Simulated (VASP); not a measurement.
# Na (P6_3/mmc) in VASP: notebook, part 2 of 2

VASP 6.6.1. The steps go on from the part before.

### Step 5. Single point, LDA

This run uses another cell than the first one, of 33.28 Å³/atom.

Input file INCAR:

```
SYSTEM = Na
ALGO = Normal
EDIFF = 1E-6
ENCUT = 500
GGA_COMPAT = .FALSE.
ISIF = 2
ISMEAR = -1
LASPH = .TRUE.
LCHARG = .FALSE.
LREAL = .FALSE.
LWAVE = .FALSE.
NBANDS = 14
NELM = 120
PREC = Accurate
SIGMA = 0.15
```

Input file KPOINTS:

```
k-points
0
G
  9 9 5
  0 0 0
```

Input file POSCAR:

```
Na
1.0
    3.6098557203      0.0000000000      0.0000000000
   -1.8049278602      3.1262267616      0.0000000000
    0.0000000000      0.0000000000      5.8972795601
Na
2
Direct
    0.3333333333      0.6666666667      0.2500000000
    0.6666666667      0.3333333333      0.7500000000
```

Potentials or basis: VASP PAW LDA potentials, release 64 (Na_pv).

Launch:

```console
$ cat potpaw_LDA.64/Na_pv/POTCAR > POTCAR
$ mpirun -np 1 vasp_std > vasp.out
```

OUTCAR:

```text
SYSTEM = Na
   EDIFF = 1E-6
   ENCUT = 500
   ISIF = 2
   ISMEAR = -1
   LASPH = .TRUE.
   LREAL = .FALSE.
   NELM = 120
   PREC = Accurate

 ion  position               nearest neighbor table
   1  0.333  0.667  0.250-
   2  0.667  0.333  0.750-

  LATTYP: Found a hexagonal cell.
 ALAT       =     3.6098557203
 C/A-ratio  =     1.6336607380

  Lattice vectors:

 A1 = (   3.6098557203,   0.0000000000,   0.0000000000)
 A2 = (  -1.8049278602,   3.1262267616,   0.0000000000)
 A3 = (   0.0000000000,   0.0000000000,   5.8972795601)

Analysis of symmetry for initial positions (statically):
=====================================================================
 Subroutine PRICEL returns:
 Original cell was already a primitive cell.

 Routine SETGRP: Setting up the symmetry group for a
 hexagonal supercell.

 Subroutine GETGRP returns: Found 24 space group operations
 (whereof 12 operations were pure point group operations)
 out of a pool of 24 trial point group operations.

The static configuration has the point symmetry D_3d.
 The point group associated with its full space group is D_6h.

Analysis of symmetry for dynamics (positions and initial velocities):
=====================================================================
 Subroutine PRICEL returns:
 Original cell was already a primitive cell.

 Routine SETGRP: Setting up the symmetry group for a
 hexagonal supercell.

 Subroutine GETGRP returns: Found 24 space group operations
 (whereof 12 operations were pure point group operations)
 out of a pool of 24 trial point group operations.

The dynamic configuration has the point symmetry D_3d.
 The point group associated with its full space group is D_6h.

 Subroutine INISYM returns: Found 24 space group operations
 (whereof 12 operations are pure point group operations),
 and found     1 'primitive' translations

----------------------------------------------------------------------------------------

                                     Primitive cell

  volume of cell :      66.5521
[... 119 lines left out ...]
   LRPA    =     F    only Hartree local field effects (RPA)
 non-spin polarized calculation
  energy-cutoff  :      500.00
  volume of cell :       66.55
 maximum number of plane-waves:      1719
 NGX is ok and might be reduce to    28

 number of electron      14.0000010 magnetization

 Free energy of the ion-electron system (eV)
  ---------------------------------------------------
  ext. energy  EPLUGINS =         0.00000000
  ---------------------------------------------------
  free energy    TOTEN  =        -2.94597788 eV

  energy without entropy =       -2.88581269  energy(sigma->0) =       -2.91589528

 E-fermi :   0.4879     XC(G=0):  -7.0377

 val. band max:        0.4874793274   @ k =   0.2222  -0.0000   0.2000
 cond. band min:       0.5665062408   @ k =   0.3333   0.2222   0.0000
 fundamental gap:      0.0790269134
 Fermi energy:         0.4878903701

 k-point     1 :       0.0000    0.0000    0.0000
  band No.  band energies     occupation
      1     -24.4342      2.00000
      2     -24.3895      2.00000
      3     -24.3895      2.00000
      4     -24.3823      2.00000
      5     -24.3823      2.00000
      6     -24.3817      2.00000
      7      -3.0412      2.00000
      8       1.0654      0.04166
      9       1.5003      0.00234
     10      11.0376      0.00000
     11      11.0376      0.00000
     12      11.4746      0.00000
     13      11.4746      0.00000
     14      11.5782      0.00000
[... 377 lines left out ...]
      1     -24.4199      2.00000
      2     -24.4183      2.00000
      3     -24.4183      2.00000
      4     -24.4073      2.00000
      5     -24.3970      2.00000
      6     -24.3970      2.00000
      7       2.0110      0.00008
      8       2.2294      0.00002
      9       2.2294      0.00002
     10       4.4043      0.00000
     11       4.9276      0.00000
     12       4.9276      0.00000
     13       7.6316      0.00000
     14       8.5632      0.00000

 [... further k-points ...]

------------------------ aborting loop because EDIFF is reached ----------------------------------------

  FORCE on cell =-STRESS in cart. coord.  units (eV):
  Direction    XX          YY          ZZ          XY          YZ          ZX
  --------------------------------------------------------------------------------------
  -------------------------------------------------------------------------------------
  Total       -0.0161996     -0.0161996      0.0983043      0.0000000      0.0000000      0.0000000
  in kB       -0.3899885     -0.3899885      2.3665793      0.0000000      0.0000000      0.0000000
  external PRESSURE =       0.5288675 kB  Pullay stress =       0.0000000 kB

 VOLUME and BASIS-vectors are now :
 -----------------------------------------------------------------------------
  energy-cutoff  :      500.00
  volume of cell :       66.55
      direct lattice vectors                 reciprocal lattice vectors
     3.609855720  0.000000000  0.000000000     0.277019382  0.159937214  0.000000000
    -1.804927860  3.126226762  0.000000000     0.000000000  0.319874429  0.000000000
     0.000000000  0.000000000  5.897279560     0.000000000  0.000000000  0.169569713

 POSITION                                       TOTAL-FORCE (eV/Angst)
 -----------------------------------------------------------------------------------
     -0.00000      2.08415      1.47432         0.000000     -0.000000      0.000000
      1.80493      1.04208      4.42296        -0.000000      0.000000      0.000000
 -----------------------------------------------------------------------------------
    total drift:                               -0.000000      0.000000     -0.000000

  FREE ENERGIE OF THE ION-ELECTRON SYSTEM (eV)
  ---------------------------------------------------
  free  energy   TOTEN  =        -2.9459778768 eV

  energy  without entropy=       -2.8858126877  energy(sigma->0) =       -2.91589528
```

Wall time 14 s (1 thread of Intel Xeon 8481C, shared host); peak memory 0.16 GiB.

Results:

```
Free energy            : -2.9460 eV
Pressure               : 0.1 GPa
Band gap on the k mesh : zero (bands 7 and 8 overlap by 3.94 eV)
```

### Step 6. Summary

| cell | gap on the mesh (eV) | pressure (GPa) |
| --- | --- | --- |
| a = 3.716, b = 3.716, c = 6.071 Å, angles 90.0, 90.0, 120.0°, 2 atoms | none | -0.6 |
| a = 3.767, b = 3.767, c = 6.154 Å, angles 90.0, 90.0, 120.0°, 2 atoms | none | -0.8 |
| a = 3.664, b = 3.664, c = 5.985 Å, angles 90.0, 90.0, 120.0°, 2 atoms | none | -0.3 |
| a = 3.610, b = 3.610, c = 5.897 Å, angles 90.0, 90.0, 120.0°, 2 atoms | none | 0.1 |

Alike in all rows: task single point; level LDA; potentials or basis VASP PAW LDA potentials, release 64 (Na_pv); no spin polarisation; k mesh 9 × 9 × 5; cutoff (eV) 500; smearing fermi-dirac 0.15 eV.

Absolute energies hang on the potentials; compare differences alone.

The gap in the log of VASP goes by the Fermi energy; the results here count the filled bands.